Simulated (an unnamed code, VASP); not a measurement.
**WSeS in VASP and in the unnamed code**

```
CELL_PARAMETERS angstrom
3.18561 0.00000 0.00000
-1.59280 2.75882 0.00000
0.00000 0.00000 30.29859
ATOMIC_POSITIONS crystal
W 0.00000 0.00000 0.44014
S 0.33333 0.66667 0.49054
Se 0.33333 0.66667 0.38409
```

Alike in both runs: functional LDA; k mesh 12 × 12 × 1; occupations gaussian, width 0.02 eV; no spin polarisation.

The unnamed code relaxed the structure, and its values are those at the end. VASP's run is a single point on that final structure, the one shown.

|  | VASP | unnamed code |
| --- | --- | --- |
| version | VASP 6.6.1 | unnamed code |
| potentials or method | VASP PAW LDA potentials, release 64 (W_sv, S, Se) | plane-wave PAW, scalar-relativistic |
| plane-wave cutoff (eV) | 400 | 420 |
| valence electrons in the cell | 26 | 36 |

|  | VASP | unnamed code | unnamed code less VASP |
| --- | --- | --- | --- |
| gap on the k mesh at the Fermi level (eV) | 1.84 | 1.83 | -0.005 |
| rms of the force components (eV/Å) | 0.043 | 0.001 | -0.0423 |

The unnamed code warns that its potentials were made for another functional, while VASP's fit it. LDA's correlation is that of Perdew and Zunger in VASP and of Perdew and Wang (1992) in the unnamed code. VASP's potentials hold 26 valence electrons a cell and the unnamed code's 36, so a difference there can come from the potentials and not from the codes. The unnamed code's warnings: slab cell height set.

Neither program's run includes spin-orbit coupling.

Cost of the runs:

- unnamed code: 58 s of wall time on 2 threads of an Intel Xeon at 2.3 GHz, started by `dft run input.yaml --threads 2 --pin off --max-ram 4096MiB --backend cpu --events-out ev --progress --plain --runs-dir out`.

Each run was timed once on a shared host, so it is rough. The unnamed code's time covers its whole relaxation, of 6 steps. The unnamed code was a development build.
